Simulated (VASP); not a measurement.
Ge, 2 atoms in the cell. Symmetry: Fd-3m, No. 227, cubic system. The conventional cell has a = 5.630 Å, b = 5.630 Å, c = 5.630 Å, α = 90.00°, β = 90.00°, γ = 90.00°. Ge (site symmetry -43m) has 4 Ge at 2.44 Å within 3.2 Å. 

| Property | Result |
| --- | --- |
| Program | VASP 6.6.1 |
| Task | single point |
| Functional | LDA |
| Potentials or basis | VASP PAW LDA potentials, release 64 (Ge_d) |
| Cutoff | 500 eV |
| k mesh | 10 × 10 × 10 |
| Occupations | methfessel-paxton, width 0.01 eV |
| Spin | no spin polarisation |
| Dipole correction | no |
| Further INCAR settings | ALGO = Normal; EDIFF = 1e-06; NBANDS = 21 |

Potentials or basis: VASP PAW LDA potentials, release 64 (Ge_d).

The run is started by

```sh
$ cat potpaw_LDA.64/Ge_d/POTCAR > POTCAR
$ mpirun -np 1 vasp_std > vasp.out
```

Hardware: 1 thread of Intel Xeon 8481C, on a shared host.

Q: How long does it take, and how much memory?

A: Wall time 24 s on 1 thread of Intel Xeon 8481C, with other jobs on the host, peak memory 0.16 GiB. Counts: scf iterations 11, k points 47.
